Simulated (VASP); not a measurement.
# Ho2O (P6_3mc) in VASP: relaxation of cell and atoms with PBE

Aim: the relaxation of cell and atoms of Ho2O with PBE.

Program: VASP 6.6.1. These are calculated values, not measurements. Logs are shortened: lines on timing, memory, paths and dates and some standing lists are left out, and cuts for length are marked.

## (1) The cell of the first run

It takes space group P6_3mc (No. 186, hexagonal). Conventional cell: a = 3.865 Å, b = 3.865 Å, c = 10.111 Å, α = 90.00°, β = 90.00°, γ = 120.00°. Ho (site symmetry 3m) has 2 O at 2.19 to 2.87 Å and 3 Ho at 2.52 Å within 2.9 Å. Within 3.3 Å of Ho (site symmetry 3m) lie 3 Ho at 2.52 Å and 3 O at 2.80 Å. Within 2.9 Å of O (site symmetry 3m) lie 5 Ho at 2.19 to 2.87 Å.

The cell was generated, and may not be a known phase.

## (2) Relaxation of cell and atoms, PBE

The input, INCAR:

```
  ALGO = Normal
  EDIFF = 1E-7
  EDIFFG = -0.08
  ENCUT = 600
  GGA = PE
  GGA_COMPAT = F
  IBRION = 2
  ISIF = 3
  ISMEAR = 0
  LASPH = T
  LCHARG = F
  LMAXMIX = 6
  LREAL = F
  LWAVE = F
  NELM = 200
  NELMIN = 4
  NSW = 36
  PREC = Accurate
  SIGMA = 0.2
```

The input, KPOINTS:

```
k-points
0
Gamma
  5 5 2
```

The input, POSCAR:

```
Ho2O
1.0
    3.8651537200      0.0000000000      0.0000000000
   -1.9325768600      3.3473213100      0.0000000000
    0.0000000000      0.0000000000     10.1110765700
Ho O
4 2
Direct
    0.0000000000      0.0000000000      0.3863926200
    0.0000000000      0.0000000000      0.8863926200
    0.3333333300      0.6666666700      0.7708747500
    0.6666666700      0.3333333300      0.2708747500
    0.0000000000      0.0000000000      0.1029979000
    0.0000000000      0.0000000000      0.6029979000
```

Potentials or basis: VASP PAW PBE potentials, release 64 (Ho_3, O), 4f in core.

Command:

```
> cat potpaw_PBE.64/Ho_3/POTCAR potpaw_PBE.64/O/POTCAR > POTCAR
> mpirun -np 1 vasp_std > vasp.out
```

OUTCAR:

```text
EDIFF = 1E-7
   EDIFFG = -0.08
   ENCUT = 600
   GGA = PE
   IBRION = 2
   ISIF = 3
   ISMEAR = 0
   LASPH = T
   LREAL = F
   NELM = 200
   NELMIN = 4
   NSW = 36
   PREC = Accurate

 ion  position               nearest neighbor table
   1  0.000  0.000  0.386-   6 2.19   4 2.52   4 2.52   4 2.52   5 2.87
   2  0.000  0.000  0.886-   5 2.19   3 2.52   3 2.52   3 2.52   6 2.87
   3  0.333  0.667  0.771-   2 2.52   2 2.52   2 2.52   6 2.80   6 2.80   6 2.80
   4  0.667  0.333  0.271-   1 2.52   1 2.52   1 2.52   5 2.80   5 2.80   5 2.80
   5  0.000  0.000  0.103-   2 2.19   4 2.80   4 2.80   4 2.80   1 2.87
   6  0.000  0.000  0.603-   1 2.19   3 2.80   3 2.80   3 2.80   2 2.87

  LATTYP: Found a hexagonal cell.
 ALAT       =     3.8651537200
 C/A-ratio  =     2.6159571656

  Lattice vectors:

 A1 = (   3.8651537200,   0.0000000000,   0.0000000000)
 A2 = (  -1.9325768600,   3.3473213100,   0.0000000000)
 A3 = (   0.0000000000,   0.0000000000,  10.1110765700)

Analysis of symmetry for initial positions (statically):
=====================================================================
 Subroutine PRICEL returns:
 Original cell was already a primitive cell.

 Routine SETGRP: Setting up the symmetry group for a
 hexagonal supercell.

 Subroutine GETGRP returns: Found 12 space group operations
 (whereof  6 operations were pure point group operations)
 out of a pool of 24 trial point group operations.

The static configuration has the point symmetry C_3v.
 The point group associated with its full space group is C_6v.

Analysis of symmetry for dynamics (positions and initial velocities):
=====================================================================
 Subroutine PRICEL returns:
 Original cell was already a primitive cell.

 Routine SETGRP: Setting up the symmetry group for a
 hexagonal supercell.

 Subroutine GETGRP returns: Found 12 space group operations
 (whereof  6 operations were pure point group operations)
 out of a pool of 24 trial point group operations.

The dynamic configuration has the point symmetry C_3v.
 The point group associated with its full space group is C_6v.

 Subroutine INISYM returns: Found 12 space group operations
 (whereof  6 operations are pure point group operations),
 and found     1 'primitive' translations

----------------------------------------------------------------------------------------

                                     Primitive cell

  volume of cell :     130.8162

  direct lattice vectors                    reciprocal lattice vectors
     3.865153720  0.000000000  0.000000000     0.258721922  0.149373171  0.000000000
    -1.932576860  3.347321310  0.000000000     0.000000000  0.298746343  0.000000000
     0.000000000  0.000000000 10.111076570     0.000000000  0.000000000  0.098901437

  length of vectors
     3.865153720  3.865153719 10.111076570     0.298746343  0.298746343  0.098901437

  position of ions in fractional coordinates (direct lattice)
     0.000000000  0.000000000  0.386392620
     0.000000000  0.000000000  0.886392620
     0.333333330  0.666666670  0.770874750
     0.666666670  0.333333330  0.270874750
     0.000000000  0.000000000  0.102997900
     0.000000000  0.000000000  0.602997900

  ion indices of the primitive-cell ions
   primitive index   ion index
                 1           1
                 2           2
                 3           3
                 4           4
                 5           5
                 6           6

----------------------------------------------------------------------------------------

 KPOINTS: k-points

Automatic generation of k-mesh.
 Grid dimensions read from file:
 generate k-points for:    5    5    2

 Generating k-lattice:

  Cartesian coordinates                     Fractional coordinates (reciprocal lattice)
     0.051744384  0.029874634  0.000000000     0.200000000  0.000000000  0.000000000
     0.000000000  0.059749269  0.000000000     0.000000000  0.200000000  0.000000000
     0.000000000  0.000000000  0.049450718     0.000000000  0.000000000  0.500000000

  Length of vectors
     0.059749269  0.059749269  0.049450718

  Shift w.r.t. Gamma in fractional coordinates (k-lattice)
     0.000000000  0.000000000  0.000000000

 Subroutine IBZKPT returns following result:
 ===========================================

 Found     10 irreducible k-points:

 Following reciprocal coordinates:
            Coordinates               Weight
  0.000000  0.000000  0.000000      1.000000
  0.200000  0.000000  0.000000      6.000000
  0.400000  0.000000  0.000000      6.000000
  0.200000  0.200000  0.000000      6.000000
  0.400000  0.200000  0.000000      6.000000
  0.000000  0.000000  0.500000      1.000000
  0.200000  0.000000  0.500000      6.000000
  0.400000  0.000000  0.500000      6.000000
  0.200000  0.200000  0.500000      6.000000
  0.400000  0.200000  0.500000      6.000000
   k-points           NKPTS =     10   k-points in BZ     NKDIM =     10   number of bands    NBANDS=     28
   number of dos      NEDOS =    301   number of ions     NIONS =      6
   total plane-waves  NPLWV =  86016
   dimension x,y,z NGX =    32 NGY =   32 NGZ =   84
   dimension x,y,z NGXF=    64 NGYF=   64 NGZF=  168
   ions per type =               4   2
   NGX,Y,Z   is equivalent  to a cutoff of  13.76, 13.76, 13.81 a.u.
   NGXF,Y,Z  is equivalent  to a cutoff of  27.53, 27.53, 27.62 a.u.
 SYSTEM =  unknown system
   PREC   = accura    normal or accurate (medium, high low for compatibility)
   ISTART =      0    job   : 0-new  1-cont  2-samecut
   ICHARG =      2    charge: 1-file 2-atom 10-const
   ISPIN  =      1    spin polarized calculation?
   LNONCOLLINEAR =      F non collinear calculations
   LSORBIT =      F    spin-orbit coupling
   LASPH  =      T    aspherical Exc in radial PAW
   ENCUT  =  600.0 eV  44.10 Ry    6.64 a.u.   7.72  7.72 20.19*2*pi/ulx,y,z
   NELM   =    200;   NELMIN=  4; NELMDL= -5     # of ELM steps
   EDIFF  = 0.1E-06   stopping-criterion for ELM
   LREAL  =      F    real-space projection
   EDIFFG = -.8E-01   stopping-criterion for IOM
   NSW    =     36    number of steps for IOM
   IBRION =      2    ionic relax: 0-MD 1-quasi-New 2-CG
   NFREE  =      1    steps in history (QN), initial steepest desc. (CG)
   ISIF   =      3    stress and relaxation
   ISYM   =      2    0-nonsym 1-usesym 2-fastsym
   POTIM  = 0.5000    time-step for ionic-motion
   TEBEG  =    0.0;   TEEND  =   0.0 temperature during run
   PSTRESS=    0.0 pullay stress
   NELECT =      48.0000    total number of electrons
   NUPDOWN=      -1.0000    fix difference up-down
   EMIN   =  10.00;   EMAX   =-10.00  energy-range for DOS
   EFERMI =   0.00;   METHOD = LEGACY
   ISMEAR =     0;   SIGMA  =   0.20  broadening in eV -4-tet -1-fermi 0-gaus
   EFERMI_NEDOS =   21; number of points for ismear=-14 and -15
   IALGO  =     38    algorithm
   IMIX   =      4    mixing-type and parameters
     AMIX     =   0.40;   BMIX     =  1.00
     AMIX_MAG =   1.60;   BMIX_MAG =  1.00
  volume/ion in A,a.u.               =      21.80       147.13
  Fermi-wavevector in a.u.,A,eV,Ry     =   1.172019  2.214795 18.689357  1.373629
  Thomas-Fermi vector in A             =   2.308454
   LORBIT       =      0    0 simple, 1 ext, 2 COOP (PROOUT), +10 PAW based schemes
   GGA     = PE    functional components
   LHFCALC =     F    Hartree Fock is set to
   AEXX    =    0.0000 exact exchange contribution
   IVDW    =     0    specifies the selected vdW correction
   LEPSILON=     F    determine dielectric tensor
   LRPA    =     F    only Hartree local field effects (RPA)
 conjugate gradient relaxation of ions
 non-spin polarized calculation
 Gauss-broadening in eV      SIGMA  =   0.20
  energy-cutoff  :      600.00
  volume of cell :      130.82
 maximum number of plane-waves:      4415
 NGX is ok and might be reduce to    32
   NGX = 15   NGY = 15   NGZ = 41

--------------------------------------- Ionic step        1  -------------------------------------------

 number of electron      47.9999994 magnetization

 Free energy of the ion-electron system (eV)
  ---------------------------------------------------
  ext. energy  EPLUGINS =         0.00000000
  ---------------------------------------------------
  free energy    TOTEN  =       -25.99562530 eV

  energy without entropy =      -25.88960372  energy(sigma->0) =      -25.94261451

 E-fermi :   2.7983     XC(G=0):  -9.9227

 val. band max:        2.7280149651   @ k =   0.2000   0.0000   0.0000
 cond. band min:       2.8253258170   @ k =   0.4000   0.2000   0.0000
 fundamental gap:      0.0973108520
 Fermi energy:         2.7982997948

 k-point     1 :       0.0000    0.0000    0.0000
  band No.  band energies     occupation
      1     -22.8238      2.00000
      2     -22.8238      2.00000
      3     -22.8214      2.00000
      4     -22.8214      2.00000
      5     -21.9628      2.00000
      6     -21.9114      2.00000
[... 412 lines left out ...]
  FREE ENERGIE OF THE ION-ELECTRON SYSTEM (eV)
  ---------------------------------------------------
  free  energy   TOTEN  =       -32.2763264647 eV

  energy  without entropy=      -32.2094585744  energy(sigma->0) =      -32.24289252

 E-fermi :   3.1381     XC(G=0):  -9.4669

 val. band max:        3.0700932008   @ k =   0.2000   0.0000   0.0000
 cond. band min:       3.1394400753   @ k =   0.2000   0.0000   0.5000
 fundamental gap:      0.0693468746
 Fermi energy:         3.1380764872

 k-point     1 :       0.0000    0.0000    0.0000
  band No.  band energies     occupation
      1     -22.1499      2.00000
      2     -21.9793      2.00000
      3     -21.9648      2.00000
      4     -21.9648      2.00000
      5     -21.9499      2.00000
      6     -21.9499      2.00000
[... 299 lines left out ...]
     27       4.0709      0.00000
     28       4.0709      0.00000

 E-fermi :   3.9595     XC(G=0): -10.4084

 val. band max:        3.9563403996   @ k =   0.4000   0.0000   0.0000
 cond. band min:       4.0472947605   @ k =   0.2000   0.2000   0.5000
 fundamental gap:      0.0909543609
 Fermi energy:         3.9595311632

 k-point     1 :       0.0000    0.0000    0.0000
  band No.  band energies     occupation
      1     -20.5440      2.00000
      2     -20.4143      2.00000
      3     -19.9765      2.00000
      4     -19.9765      2.00000
      5     -19.9551      2.00000
      6     -19.9551      2.00000
[... 299 lines left out ...]
     27       5.0982      0.00000
     28       5.0982      0.00000

[... ionic steps 4 to 12 ...]

--------------------------------------- Ionic step       13  -------------------------------------------

 number of electron      48.0000001 magnetization

------------------------ aborting loop because EDIFF is reached ----------------------------------------

  FORCE on cell =-STRESS in cart. coord.  units (eV):
  Direction    XX          YY          ZZ          XY          YZ          ZX
  --------------------------------------------------------------------------------------
  -------------------------------------------------------------------------------------
  Total       -0.1612343     -0.1612343      0.4131591      0.0000000      0.0000000      0.0000000
  in kB       -1.9212547     -1.9212547      4.9231702      0.0000000      0.0000000      0.0000000
  external PRESSURE =       0.3602202 kB  Pullay stress =       0.0000000 kB
[... 65 lines left out ...]
  energy  without entropy=      -38.9589017407  energy(sigma->0) =      -39.01432031

--------------------------------------- Ionic step       15  -------------------------------------------

 number of electron      48.0000001 magnetization

 Free energy of the ion-electron system (eV)
  ---------------------------------------------------
  ext. energy  EPLUGINS =         0.00000000
  ---------------------------------------------------
  free energy    TOTEN  =       -39.07210482 eV

  energy without entropy =      -38.96123063  energy(sigma->0) =      -39.01666772

 E-fermi :   3.5173     XC(G=0): -10.0557

 val. band max:        3.5040590045   @ k =   0.4000   0.0000   0.0000
 cond. band min:       3.6180193613   @ k =   0.2000   0.2000   0.5000
 fundamental gap:      0.1139603568
 Fermi energy:         3.5172566918

 k-point     1 :       0.0000    0.0000    0.0000
  band No.  band energies     occupation
      1     -21.0661      2.00000
      2     -20.9752      2.00000
      3     -20.6479      2.00000
      4     -20.6479      2.00000
      5     -20.6370      2.00000
      6     -20.6370      2.00000
[... 332 lines left out ...]
  FREE ENERGIE OF THE ION-ELECTRON SYSTEM (eV)
  ---------------------------------------------------
  free  energy   TOTEN  =       -39.0721048185 eV

  energy  without entropy=      -38.9612306268  energy(sigma->0) =      -39.01666772

 reached required accuracy - stopping structural energy minimisation
```

Wall time 11 min (1 thread of Intel Xeon 6975P-C (Granite Rapids), shared host); peak memory 0.33 GiB.

Results:

```yaml
Free_energy: -39.0721 eV
Relaxed_volume: 22.46 Å³/atom
Relaxed_cell: a = 3.784 Å, b = 3.784 Å, c = 10.871 Å, α = 90.00°, β = 90.00°, γ = 120.00°
Space_group_after_relaxing_to_0.1_Å: P6_3mc (No. 186)
Energy_gained_by_relaxing: 2179.4 meV/atom
Ionic_steps: 15
Pressure_after_relaxing: -0.2 GPa
Largest_force_after_relaxing: 0.062 eV/Å
Band_gap_on_the_k_mesh: zero (bands 24 and 25 overlap by 1.48 eV)
```

Forces on the atoms (eV/Å):
```
Ho   0.000  0.000 -0.062
Ho   0.000  0.000 -0.062
Ho   0.000  0.000  0.030
Ho   0.000  0.000  0.030
O    0.000  0.000  0.031
O    0.000  0.000  0.031
```

Step by step:
```tsv
step	energy change (eV)	largest force (eV/Å)	pressure (GPa)	volume (Å³)
1	0.0000	7.3518	3.44	130.82
2	-6.4982	5.7157	6.69	139.09
3	-6.2807	13.4660	15.13	142.23
4	-6.7616	8.0714	9.18	140.41
5	-9.8414	3.4106	-1.52	151.24
6	-10.7509	1.3128	-6.81	160.42
7	-10.7959	0.9894	-7.67	162.59
8	-11.4011	0.9898	-6.39	154.28
9	-12.5370	1.0742	2.16	130.73
10	-12.5513	1.1466	5.61	125.60
11	-12.8501	0.5333	5.59	125.05
12	-12.8654	0.3452	6.98	124.46
13	-13.0742	0.0927	0.04	134.46
14	-13.0741	0.0886	-0.22	134.69
15	-13.0765	0.0619	-0.17	134.79
```

Final structure:
```
Ho O
1.0
     3.78368    0.00000    0.00000
    -1.89184    3.27676    0.00000
     0.00000    0.00000   10.87150
Ho O
4 2
Direct
  0.00000 0.00000 0.42521
  0.00000 0.00000 0.92521
  0.33333 0.66667 0.67208
  0.66667 0.33333 0.17208
  0.00000 0.00000 0.16298
  0.00000 0.00000 0.66298
```

Levels at points of the mesh, in eV from the Fermi level:
```
           k point  band 22  band 23  band 24  band 25  band 26  band 27
(0.00, 0.00, 0.00)    -2.83    -0.77     1.24     1.24     1.28     1.92
(0.00, 0.00, 0.50)    -3.54     0.30     0.30     1.53     1.53     1.53
```

Caveat: the k points lie up to 0.38 Å⁻¹ apart in the final cell, too coarse for converged energies and pressures of a metal; spin-orbit coupling is left out, which moves the levels of the heavy elements; the 4f electrons are frozen in the core, so they carry no moment and show no levels; the run has no spin polarisation; the relaxation stopped at a loose force limit of 0.08 eV/Å, so its end isn't a converged minimum. With open d or f shells a metallic result of PBE can be an artefact of self-interaction; +U or a hybrid may open a gap.

The gap in the log of VASP goes by the Fermi energy; the results here count the filled bands.